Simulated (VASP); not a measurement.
# MgO (P6_3/mmc) in VASP: single point with r2SCAN

Aim: the single point of MgO with r2SCAN.

Program: VASP 6.6.1. These are calculated values, not measurements. Logs are shortened: lines on timing, memory, paths and dates and some standing lists are left out, and cuts for length are marked.

### Step 1. The cell of the first run

Symmetry: P6_3/mmc, No. 194, hexagonal system. Conventional cell: a = 3.413 Å, b = 3.413 Å, c = 4.100 Å, α = 90.00°, β = 90.00°, γ = 120.00°. Within 2.6 Å of Mg (site symmetry -6m2) lie 5 O at 1.97 to 2.05 Å. Within 2.6 Å of O (site symmetry -6m2) lie 5 Mg at 1.97 to 2.05 Å.

### Step 2. Single point, r2SCAN (10.34 Å³/atom)

Input file POSCAR:

```
MgO
1.0
    3.4128974077      0.0000000000      0.0000000000
   -1.7064487039      2.9556558555      0.0000000000
    0.0000000000      0.0000000000      4.0998817879
Mg O
2 2
Direct
    0.3333333333      0.6666666667      0.2500000000
    0.6666666667      0.3333333333      0.7500000000
    0.6666666667      0.3333333333      0.2500000000
    0.3333333333      0.6666666667      0.7500000000
```

Input file INCAR.step1:

```
SYSTEM = MgO
PREC = Accurate
ENCUT = 920
ISMEAR = 0
SIGMA = 0.01
LREAL = .FALSE.
LASPH = .TRUE.
NELM = 120
NBANDS = 24
GGA = PE
ALGO = Normal
EDIFF = 1E-5
LWAVE = .TRUE.
LCHARG = .FALSE.
GGA_COMPAT = .FALSE.
```

Input file INCAR.step2:

```
SYSTEM = MgO
PREC = Accurate
ENCUT = 920
EDIFF = 1E-6
ISMEAR = 0
SIGMA = 0.01
LREAL = .FALSE.
LASPH = .TRUE.
NELM = 120
ALGO = Normal
ISIF = 2
LWAVE = .FALSE.
LCHARG = .FALSE.
METAGGA = R2SCAN
LMIXTAU = .TRUE.
NBANDS = 24
ISTART = 1
GGA_COMPAT = .FALSE.
```

Input file KPOINTS:

```
Automatic mesh
0
G
  9 9 6
  0 0 0
```

Potentials or basis: VASP PAW PBE potentials, release 64 (Mg_sv, O).

On the command line:

```bash
$ cat potpaw_PBE.64/Mg_sv/POTCAR potpaw_PBE.64/O/POTCAR > POTCAR
$ cp INCAR.step1 INCAR
$ mpirun -np 1 vasp_std > vasp.out
$ cp INCAR.step2 INCAR
$ mpirun -np 1 vasp_std > vasp.out
```

OUTCAR:

```text
SYSTEM = MgO
   PREC = Accurate
   ENCUT = 920
   EDIFF = 1E-6
   ISMEAR = 0
   LREAL = .FALSE.
   LASPH = .TRUE.
   NELM = 120
   ISIF = 2
   METAGGA = R2SCAN
   ISTART = 1

 ion  position               nearest neighbor table
   1  0.333  0.667  0.250-   3 1.97   3 1.97   3 1.97   4 2.05   4 2.05
   2  0.667  0.333  0.750-   4 1.97   4 1.97   4 1.97   3 2.05   3 2.05
   3  0.667  0.333  0.250-   1 1.97   1 1.97   1 1.97   2 2.05   2 2.05
   4  0.333  0.667  0.750-   2 1.97   2 1.97   2 1.97   1 2.05   1 2.05

  LATTYP: Found a hexagonal cell.
 ALAT       =     3.4128974077
 C/A-ratio  =     1.2012906625

  Lattice vectors:

 A1 = (   3.4128974077,   0.0000000000,   0.0000000000)
 A2 = (  -1.7064487039,   2.9556558555,   0.0000000000)
 A3 = (   0.0000000000,   0.0000000000,   4.0998817879)

Analysis of symmetry for initial positions (statically):
=====================================================================
 Subroutine PRICEL returns:
 Original cell was already a primitive cell.

 Routine SETGRP: Setting up the symmetry group for a
 hexagonal supercell.

 Subroutine GETGRP returns: Found 24 space group operations
 (whereof 12 operations were pure point group operations)
 out of a pool of 24 trial point group operations.

The static configuration has the point symmetry D_3d.
 The point group associated with its full space group is D_6h.

Analysis of symmetry for dynamics (positions and initial velocities):
=====================================================================
 Subroutine PRICEL returns:
 Original cell was already a primitive cell.

 Routine SETGRP: Setting up the symmetry group for a
 hexagonal supercell.

 Subroutine GETGRP returns: Found 24 space group operations
 (whereof 12 operations were pure point group operations)
 out of a pool of 24 trial point group operations.

The dynamic configuration has the point symmetry D_3d.
 The point group associated with its full space group is D_6h.

 Subroutine INISYM returns: Found 24 space group operations
 (whereof 12 operations are pure point group operations),
 and found     1 'primitive' translations

----------------------------------------------------------------------------------------

                                     Primitive cell
[... 85 lines left out ...]
 SYSTEM =  MgO
   PREC   = accura    normal or accurate (medium, high low for compatibility)
   ISTART =      1    job   : 0-new  1-cont  2-samecut
   ICHARG =      0    charge: 1-file 2-atom 10-const
   ISPIN  =      1    spin polarized calculation?
   LNONCOLLINEAR =      F non collinear calculations
   LSORBIT =      F    spin-orbit coupling
   LASPH  =      T    aspherical Exc in radial PAW
   ENCUT  =  920.0 eV  67.62 Ry    8.22 a.u.   8.44  8.44 10.14*2*pi/ulx,y,z
   NELM   =    120;   NELMIN=  2; NELMDL=  0     # of ELM steps
   EDIFF  = 0.1E-05   stopping-criterion for ELM
   LREAL  =      F    real-space projection
   EDIFFG = 0.1E-04   stopping-criterion for IOM
   NSW    =      0    number of steps for IOM
   IBRION =     -1    ionic relax: 0-MD 1-quasi-New 2-CG
   NFREE  =      0    steps in history (QN), initial steepest desc. (CG)
   ISIF   =      2    stress and relaxation
   ISYM   =      2    0-nonsym 1-usesym 2-fastsym
   POTIM  = 0.5000    time-step for ionic-motion
   TEBEG  =    0.0;   TEEND  =   0.0 temperature during run
   PSTRESS=    0.0 pullay stress
   NELECT =      32.0000    total number of electrons
   NUPDOWN=      -1.0000    fix difference up-down
   EMIN   =  10.00;   EMAX   =-10.00  energy-range for DOS
   EFERMI =   0.00;   METHOD = LEGACY
   ISMEAR =     0;   SIGMA  =   0.01  broadening in eV -4-tet -1-fermi 0-gaus
   EFERMI_NEDOS =   21; number of points for ismear=-14 and -15
   IALGO  =     38    algorithm
   IMIX   =      4    mixing-type and parameters
     AMIX     =   0.40;   BMIX     =  1.00
     AMIX_MAG =   1.60;   BMIX_MAG =  1.00
  volume/ion in A,a.u.               =      10.34        69.77
  Fermi-wavevector in a.u.,A,eV,Ry     =   1.502941  2.840147 30.733282  2.258832
  Thomas-Fermi vector in A             =   2.614116
   LORBIT       =      0    0 simple, 1 ext, 2 COOP (PROOUT), +10 PAW based schemes
   METAGGA = R2SCAN    functional components
   LHFCALC =     F    Hartree Fock is set to
   AEXX    =    0.0000 exact exchange contribution
   IVDW    =     0    specifies the selected vdW correction
   LEPSILON=     F    determine dielectric tensor
   LRPA    =     F    only Hartree local field effects (RPA)
 non-spin polarized calculation
 Gauss-broadening in eV      SIGMA  =   0.01
  energy-cutoff  :      920.00
  volume of cell :       41.36
 maximum number of plane-waves:      2640
 NGX is ok and might be reduce to    36

 number of electron      31.9999990 magnetization

 Free energy of the ion-electron system (eV)
  ---------------------------------------------------
  ext. energy  EPLUGINS =         0.00000000
  ---------------------------------------------------
  free energy    TOTEN  =       -31.96619938 eV

  energy without entropy =      -31.96619938  energy(sigma->0) =      -31.96619938

 E-fermi :   2.0284     XC(G=0): -11.2592

 val. band max:        1.7596676463   @ k =   0.0000   0.0000   0.0000
 cond. band min:       6.1911057207   @ k =   0.0000   0.0000   0.0000
 fundamental gap:      4.4314380744
 Fermi energy:         2.0284438932

 k-point     1 :       0.0000    0.0000    0.0000
  band No.  band energies     occupation
      1     -72.9232      2.00000
      2     -72.9078      2.00000
      3     -38.0851      2.00000
      4     -38.0596      2.00000
      5     -38.0596      2.00000
      6     -38.0264      2.00000
[... 637 lines left out ...]
     23      17.2744      0.00000
     24      20.2677      0.00000

 [... further k-points ...]
[... 5 lines left out ...]
  --------------------------------------------------------------------------------------
  -------------------------------------------------------------------------------------
  Total        2.6224686      2.6224686      2.8275231     -0.0000000      0.0000000     -0.0000000
  in kB      101.5950267    101.5950267    109.5388854     -0.0000000      0.0000000     -0.0000000
  external PRESSURE =     104.2429796 kB  Pullay stress =       0.0000000 kB

 VOLUME and BASIS-vectors are now :
 -----------------------------------------------------------------------------
  energy-cutoff  :      920.00
  volume of cell :       41.36
      direct lattice vectors                 reciprocal lattice vectors
     3.412897408  0.000000000  0.000000000     0.293006171  0.169167191  0.000000000
    -1.706448704  2.955655855  0.000000000     0.000000000  0.338334383  0.000000000
     0.000000000  0.000000000  4.099881788     0.000000000  0.000000000  0.243909471

 POSITION                                       TOTAL-FORCE (eV/Angst)
 -----------------------------------------------------------------------------------
     -0.00000      1.97044      1.02497         0.000000      0.000000      0.000000
      1.70645      0.98522      3.07491        -0.000000     -0.000000      0.000000
      1.70645      0.98522      1.02497        -0.000000      0.000000      0.000000
     -0.00000      1.97044      3.07491         0.000000     -0.000000     -0.000000
 -----------------------------------------------------------------------------------
    total drift:                               -0.000000      0.000000     -0.000000

  FREE ENERGIE OF THE ION-ELECTRON SYSTEM (eV)
  ---------------------------------------------------
  free  energy   TOTEN  =       -31.9661993845 eV

  energy  without entropy=      -31.9661993845  energy(sigma->0) =      -31.96619938
```

OUTCAR.step1:

```text
SYSTEM = MgO
   PREC = Accurate
   ENCUT = 920
   ISMEAR = 0
   LREAL = .FALSE.
   LASPH = .TRUE.
   NELM = 120
[... 879 lines left out ...]
      1.70645      0.98522      3.07491        -0.000000      0.000000      0.000000
      1.70645      0.98522      1.02497        -0.000000      0.000000      0.000000
     -0.00000      1.97044      3.07491        -0.000000     -0.000000      0.000000
 -----------------------------------------------------------------------------------
    total drift:                               -0.000000      0.000000     -0.000000

  FREE ENERGIE OF THE ION-ELECTRON SYSTEM (eV)
  ---------------------------------------------------
  free  energy   TOTEN  =       -23.4361515924 eV

  energy  without entropy=      -23.4361515924  energy(sigma->0) =      -23.43615159
```

It took 7.3 min on 1 thread of AMD EPYC 7R43 (Zen 3), shared host; peak memory 0.25 GiB.

Results:

```
Free energy            : -31.9662 eV
Pressure               : 10.4 GPa
Band gap on the k mesh : 4.43 eV
```

Levels at points of the mesh, in eV from the valence-band top:
| k point | band 12 | band 13 | band 14 | band 15 | band 16 | band 17 | band 18 | band 19 | band 20 | band 21 |
| --- | --- | --- | --- | --- | --- | --- | --- | --- | --- | --- |
| (0.00, 0.00, 0.00) | -1.88 | -1.88 | -0.92 | -0.92 | 0.00 | 4.43 | 10.96 | 13.71 | 13.96 | 13.96 |
| (0.00, 0.00, 0.50) | -2.54 | -1.43 | -1.43 | -1.43 | -1.43 | 7.51 | 7.51 | 14.33 | 14.33 | 14.33 |

Caveat: the cell stands under pressure; the PAW data sets were made with another functional, which shifts forces and pressure a little.
